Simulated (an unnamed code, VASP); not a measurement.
## InAs: VASP beside the unnamed code

```
In As
1.0
     0.02435    3.03780    3.01345
     3.03780    0.02435    3.01345
     3.06215    3.06215    0.00000
In As
1 1
Direct
  0.00142 0.00142 0.99858
  0.24858 0.24858 0.25142
```

Change from the starting cell: strained cell.

Alike in both runs: functional PBEsol; k mesh 10 × 10 × 10; occupations gaussian, width 0.1 eV; no spin polarisation.

The unnamed code relaxed the structure, and its values are those at the end. VASP's run is a single point on that final structure, the one shown.

```csv
,VASP,unnamed code
version,VASP 6.6.1,unnamed code
potentials or method,"VASP PAW PBE potentials, release 64 (In_d, As)","scalar-relativistic, plane waves, PAW"
plane-wave cutoff (eV),500,600
valence electrons in the cell,18,28
```

```tsv
	VASP	unnamed code	unnamed code less VASP
gap on the k mesh at the Fermi level (eV)	none	none	-
pressure (GPa)	0.9	0.8	-0.08
```

VASP's potentials were made for PBE, not for PBEsol, and the unnamed code warns of the same on its side. A gap of «none» marks a metal or a gap that the smearing closes. With one functional, cell and mesh, what is left measures potentials, basis and numerics. VASP's potentials hold 18 valence electrons a cell and the unnamed code's 28, so a difference there can come from the potentials and not from the codes. The unnamed code's warnings: stress scf threshold loose.

How long it took:

- unnamed code: 31 s of wall time on 3 threads of an Intel Xeon at 2.3 GHz, started by `dft run input.yaml --threads 3 --pin off --max-ram 6144MiB --backend cpu --events-out ev --progress --plain --runs-dir out`.

Each time is that of a single run on a shared host, so it is rough. The unnamed code's time covers its whole relaxation, of 4 steps. The unnamed code was a development build.
